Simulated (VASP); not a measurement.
# K2S (Fm-3m) in VASP: a series of runs

The runs below take K2S through single point, with PBE.

Program: VASP 6.6.1. These are calculated values, not measurements. Logs are shortened: lines on timing, memory, paths and dates and some standing lists are left out, and cuts for length are marked.

## Step 1: The cell of the first run

It takes space group Fm-3m (No. 225, cubic). Conventional cell: a = 7.263 Å, b = 7.263 Å, c = 7.263 Å, α = 90.00°, β = 90.00°, γ = 90.00°. Within 4.1 Å of K (site symmetry -43m) lie 4 S at 3.14 Å and 6 K at 3.63 Å. S (site symmetry m-3m) has 8 K at 3.14 Å within 4.1 Å.

## Step 2: Single point, PBE (volume scaled by 0.94)

File INCAR:

```
SYSTEM = K2S
PREC = Accurate
ENCUT = 500
EDIFF = 1E-6
ISMEAR = -1
SIGMA = 0.05
LREAL = .FALSE.
LASPH = .TRUE.
NELM = 120
ALGO = Normal
ISIF = 2
LWAVE = .FALSE.
LCHARG = .FALSE.
GGA = PE
NBANDS = 19
GGA_COMPAT = .FALSE.
```

File KPOINTS:

```
Automatic mesh
0
G
  6 6 6
  0 0 0
```

File POSCAR:

```
K2S
1.0
    0.0000000000      3.6312664021      3.6312664021
    3.6312664021      0.0000000000      3.6312664021
    3.6312664021      3.6312664021      0.0000000000
K S
2 1
Direct
    0.2500000000      0.2500000000      0.2500000000
    0.7500000000      0.7500000000      0.7500000000
    0.0000000000      0.0000000000      0.0000000000
```

Potentials or basis: VASP PAW PBE potentials, release 64 (K_sv, S).

On the command line:

```sh
cat potpaw_PBE.64/K_sv/POTCAR potpaw_PBE.64/S/POTCAR > POTCAR
mpirun -np 1 vasp_std > vasp.out
```

OUTCAR:

```text
SYSTEM = K2S
   PREC = Accurate
   ENCUT = 500
   EDIFF = 1E-6
   ISMEAR = -1
   LREAL = .FALSE.
   LASPH = .TRUE.
   NELM = 120
   ISIF = 2
   GGA = PE

 ion  position               nearest neighbor table
   1  0.250  0.250  0.250-   3 3.14   3 3.14   3 3.14   3 3.14   2 3.63   2 3.63   2 3.63   2 3.63
                             2 3.63   2 3.63
   2  0.750  0.750  0.750-   3 3.14   3 3.14   3 3.14   3 3.14   1 3.63   1 3.63   1 3.63   1 3.63
                             1 3.63   1 3.63
   3  0.000  0.000  0.000-   1 3.14   2 3.14   2 3.14   2 3.14   2 3.14   1 3.14   1 3.14   1 3.14

  LATTYP: Found a face centered cubic cell.
 ALAT       =     7.2625328042

  Lattice vectors:

 A1 = (   0.0000000000,   3.6312664021,   3.6312664021)
 A2 = (   3.6312664021,   0.0000000000,   3.6312664021)
 A3 = (   3.6312664021,   3.6312664021,   0.0000000000)

Analysis of symmetry for initial positions (statically):
=====================================================================
 Subroutine PRICEL returns:
 Original cell was already a primitive cell.

 Routine SETGRP: Setting up the symmetry group for a
 face centered cubic supercell.

 Subroutine GETGRP returns: Found 48 space group operations
 (whereof 48 operations were pure point group operations)
 out of a pool of 48 trial point group operations.

The static configuration has the point symmetry O_h .

Analysis of symmetry for dynamics (positions and initial velocities):
=====================================================================
 Subroutine PRICEL returns:
 Original cell was already a primitive cell.

 Routine SETGRP: Setting up the symmetry group for a
 face centered cubic supercell.

 Subroutine GETGRP returns: Found 48 space group operations
 (whereof 48 operations were pure point group operations)
 out of a pool of 48 trial point group operations.

The dynamic configuration has the point symmetry O_h .

 Subroutine INISYM returns: Found 48 space group operations
 (whereof 48 operations are pure point group operations),
 and found     1 'primitive' translations

----------------------------------------------------------------------------------------

                                     Primitive cell

  volume of cell :      95.7645

  direct lattice vectors                    reciprocal lattice vectors
     0.000000000  3.631266402  3.631266402    -0.137693010  0.137693010  0.137693010
     3.631266402  0.000000000  3.631266402     0.137693010 -0.137693010  0.137693010
     3.631266402  3.631266402  0.000000000     0.137693010  0.137693010 -0.137693010

[... 76 lines left out ...]
   EDIFF  = 0.1E-05   stopping-criterion for ELM
   LREAL  =      F    real-space projection
   EDIFFG = 0.1E-04   stopping-criterion for IOM
   NSW    =      0    number of steps for IOM
   IBRION =     -1    ionic relax: 0-MD 1-quasi-New 2-CG
   NFREE  =      0    steps in history (QN), initial steepest desc. (CG)
   ISIF   =      2    stress and relaxation
   ISYM   =      2    0-nonsym 1-usesym 2-fastsym
   POTIM  = 0.5000    time-step for ionic-motion
   TEBEG  =    0.0;   TEEND  =   0.0 temperature during run
   PSTRESS=    0.0 pullay stress
   NELECT =      24.0000    total number of electrons
   NUPDOWN=      -1.0000    fix difference up-down
   EMIN   =  10.00;   EMAX   =-10.00  energy-range for DOS
   EFERMI =   0.00;   METHOD = LEGACY
   ISMEAR =    -1;   SIGMA  =   0.05  broadening in eV -4-tet -1-fermi 0-gaus
   EFERMI_NEDOS =   21; number of points for ismear=-14 and -15
   IALGO  =     38    algorithm
   IMIX   =      4    mixing-type and parameters
     AMIX     =   0.40;   BMIX     =  1.00
     AMIX_MAG =   1.60;   BMIX_MAG =  1.00
  volume/ion in A,a.u.               =      31.92       215.42
  Fermi-wavevector in a.u.,A,eV,Ry     =   1.032152  1.950485 14.494810  1.065338
  Thomas-Fermi vector in A             =   2.166336
   LORBIT       =      0    0 simple, 1 ext, 2 COOP (PROOUT), +10 PAW based schemes
   GGA     = PE    functional components
   LHFCALC =     F    Hartree Fock is set to
   AEXX    =    0.0000 exact exchange contribution
   IVDW    =     0    specifies the selected vdW correction
   LEPSILON=     F    determine dielectric tensor
   LRPA    =     F    only Hartree local field effects (RPA)
 non-spin polarized calculation
  energy-cutoff  :      500.00
  volume of cell :       95.76
 maximum number of plane-waves:      2452
 NGX is ok and might be reduce to    40
   NGX = 19   NGY = 19   NGZ = 19

 number of electron      24.0000002 magnetization

 Free energy of the ion-electron system (eV)
  ---------------------------------------------------
  ext. energy  EPLUGINS =         0.00000000
  ---------------------------------------------------
  free energy    TOTEN  =        -9.37505213 eV

  energy without entropy =       -9.37505213  energy(sigma->0) =       -9.37505213

 E-fermi :   1.0133     XC(G=0):  -7.5538

 val. band max:       -0.1414397329   @ k =   0.5000   0.5000   0.0000
 cond. band min:       2.3879712687   @ k =   0.0000   0.0000   0.0000
 fundamental gap:      2.5294110016
 Fermi energy:         1.0132924000

 k-point     1 :       0.0000    0.0000    0.0000
  band No.  band energies     occupation
      1     -29.2587      2.00000
      2     -29.1551      2.00000
      3     -12.8720      2.00000
      4     -12.8720      2.00000
      5     -12.8720      2.00000
      6     -12.5936      2.00000
[... 329 lines left out ...]
      6     -12.6523      2.00000
[... 11 lines left out ...]
     18       7.5762      0.00000
     19       8.0467      0.00000

------------------------ aborting loop because EDIFF is reached ----------------------------------------

  FORCE on cell =-STRESS in cart. coord.  units (eV):
  Direction    XX          YY          ZZ          XY          YZ          ZX
  --------------------------------------------------------------------------------------
  -------------------------------------------------------------------------------------
  Total        1.0934776      1.0934776      1.0934776      0.0000000      0.0000000      0.0000000
  in kB       18.2943146     18.2943146     18.2943146      0.0000000      0.0000000      0.0000000
  external PRESSURE =      18.2943146 kB  Pullay stress =       0.0000000 kB

 VOLUME and BASIS-vectors are now :
 -----------------------------------------------------------------------------
  energy-cutoff  :      500.00
  volume of cell :       95.76
      direct lattice vectors                 reciprocal lattice vectors
     0.000000000  3.631266402  3.631266402    -0.137693010  0.137693010  0.137693010
     3.631266402  0.000000000  3.631266402     0.137693010 -0.137693010  0.137693010
     3.631266402  3.631266402  0.000000000     0.137693010  0.137693010 -0.137693010

 POSITION                                       TOTAL-FORCE (eV/Angst)
 -----------------------------------------------------------------------------------
      1.81563      1.81563      1.81563         0.000000      0.000000      0.000000
      5.44690      5.44690      5.44690        -0.000000     -0.000000     -0.000000
      0.00000      0.00000      0.00000        -0.000000      0.000000      0.000000
 -----------------------------------------------------------------------------------
    total drift:                               -0.000000     -0.000000      0.000000

  FREE ENERGIE OF THE ION-ELECTRON SYSTEM (eV)
  ---------------------------------------------------
  free  energy   TOTEN  =        -9.3750521314 eV

  energy  without entropy=       -9.3750521314  energy(sigma->0) =       -9.37505213
```

OSZICAR:

```text
N       E                     dE             d eps       ncg     rms          rms(c)
DAV:   1     0.156720630961E+03    0.15672E+03   -0.10681E+04   608   0.106E+03
DAV:   2     0.168477885431E+01   -0.15504E+03   -0.15064E+03   691   0.305E+02
DAV:   3    -0.105069329804E+02   -0.12192E+02   -0.12154E+02  1074   0.652E+01
DAV:   4    -0.107905881128E+02   -0.28366E+00   -0.28350E+00   869   0.961E+00
DAV:   5    -0.108037089355E+02   -0.13121E-01   -0.13120E-01   973   0.139E+00    0.563E+00
DAV:   6    -0.943976648268E+01    0.13639E+01   -0.36152E+00   804   0.746E+00    0.518E+00
DAV:   7    -0.935620325211E+01    0.83563E-01   -0.10080E+00   789   0.331E+00    0.375E+00
DAV:   8    -0.938705183327E+01   -0.30849E-01   -0.29244E-01   691   0.216E+00    0.108E+00
DAV:   9    -0.936955633645E+01    0.17495E-01   -0.10439E-01   694   0.983E-01    0.486E-01
DAV:  10    -0.937509686747E+01   -0.55405E-02   -0.12033E-02   686   0.426E-01    0.155E-01
DAV:  11    -0.937481297793E+01    0.28389E-03   -0.48609E-03   700   0.233E-01    0.983E-02
DAV:  12    -0.937504137399E+01   -0.22840E-03   -0.16579E-03   705   0.123E-01    0.105E-01
DAV:  13    -0.937505032192E+01   -0.89479E-05   -0.61980E-04   723   0.836E-02    0.142E-02
DAV:  14    -0.937505211643E+01   -0.17945E-05   -0.23878E-05   705   0.234E-02    0.169E-02
DAV:  15    -0.937505213145E+01   -0.15013E-07   -0.57254E-06   564   0.788E-03
   1 F= -.93750521E+01 E0= -.93750521E+01  d E =-.846271E-10
```

It took 19 s on 1 thread of Intel Xeon 6975P-C (Granite Rapids), shared host; peak memory 0.23 GiB.

What came out:

| Item | Value |
| --- | --- |
| Free energy | -9.3751 eV |
| Pressure | 1.8 GPa |
| Band gap on the k mesh | 2.53 eV, indirect (least direct gap 2.78 eV) |

## Step 3: Single point, PBE (volume scaled by 0.96)

File INCAR:

```
  PREC = Accurate
  ENCUT = 500
  EDIFF = 1E-6
  ISMEAR = -1
  SIGMA = 0.05
  LREAL = False
  LASPH = True
  NELM = 120
  ALGO = Normal
  ISIF = 2
  LWAVE = False
  LCHARG = True
  GGA = PE
  LELF = True
  LVHAR = True
  NBANDS = 19
  GGA_COMPAT = False
```

File KPOINTS:

```
regular mesh
0
Gamma
  6 6 6
```

File POSCAR:

```
K2S
1.0
    0.0000000000      3.6568395433      3.6568395433
    3.6568395433      0.0000000000      3.6568395433
    3.6568395433      3.6568395433      0.0000000000
K S
2 1
Direct
    0.2500000000      0.2500000000      0.2500000000
    0.7500000000      0.7500000000      0.7500000000
    0.0000000000      0.0000000000      0.0000000000
```

Potentials or basis: VASP PAW PBE potentials, release 64 (K_sv, S).

On the command line:

```sh
cat potpaw_PBE.64/K_sv/POTCAR potpaw_PBE.64/S/POTCAR > POTCAR
mpirun -np 1 vasp_std > vasp.out
```

Run time: 20 s. Hardware: 1 thread of Intel Xeon 6975P-C (Granite Rapids), shared host; peak memory 0.23 GiB.

Results (log left out):

- Free energy: -9.3954 eV
- Pressure: 1.3 GPa
- Band gap on the k mesh: 2.48 eV, indirect (least direct gap 2.71 eV)

Levels at points of the mesh, in eV from the valence-band top:
| k point | band 9 | band 10 | band 11 | band 12 | band 13 | band 14 | band 15 | band 16 |
| --- | --- | --- | --- | --- | --- | --- | --- | --- |
| (0.00, 0.00, 0.00) | -9.65 | -0.23 | -0.23 | -0.23 | 2.48 | 5.47 | 5.47 | 7.60 |
| (0.50, 0.00, 0.00) | -9.42 | -0.64 | -0.08 | -0.08 | 4.79 | 5.19 | 5.87 | 5.87 |
| (0.50, 0.50, 0.00) | -9.37 | -0.78 | 0.00 | 0.00 | 3.52 | 5.36 | 6.66 | 6.79 |

 A k mesh can miss the band edges.
